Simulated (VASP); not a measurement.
**Re: single point with r2SCAN**

Re:

```
Re
1.0
    -1.55640    1.55640    1.55640
     1.55640   -1.55640    1.55640
     1.55640    1.55640   -1.55640
Re
1
Direct
  0.00000 0.00000 0.00000
```

This isn't the form of Re at room conditions, which is hcp.

```
Program             : VASP 6.6.1
Task                : single point
Functional          : r2SCAN
Potentials or basis : VASP PAW PBE potentials, release 64 (Re)
Cutoff              : 660 eV
k mesh              : 18 × 18 × 18
Occupations         : gaussian, width 0.05 eV
Spin                : no spin polarisation
```

```
Pressure               : -5.7 GPa
Band gap on the k mesh : zero (an odd number of electrons rules out a gap without spin polarisation)
```

Levels at points of the mesh, in eV from the Fermi level:
| k point | band 1 | band 2 | band 3 | band 4 | band 5 | band 6 | band 7 | band 8 |
| --- | --- | --- | --- | --- | --- | --- | --- | --- |
| (0.00, 0.00, 0.00) | -11.18 | -2.86 | -2.86 | -2.86 | 0.87 | 0.87 | 16.19 | 16.19 |
| (0.50, 0.00, 0.00) | -7.73 | -5.16 | -0.24 | 0.69 | 1.62 | 4.34 | 10.16 | 12.47 |
| (0.50, 0.50, 0.50) | -7.22 | -7.22 | 3.43 | 3.43 | 3.43 | 8.09 | 8.09 | 8.09 |

Wall time 100 s on 1 thread of Intel Xeon 8481C, with other jobs on the host, peak memory 0.18 GiB.

Caveat: the cell stands under tension; the PAW data sets were made with another functional, which shifts forces and pressure a little; spin-orbit coupling is left out, which moves the levels of the heavy elements.
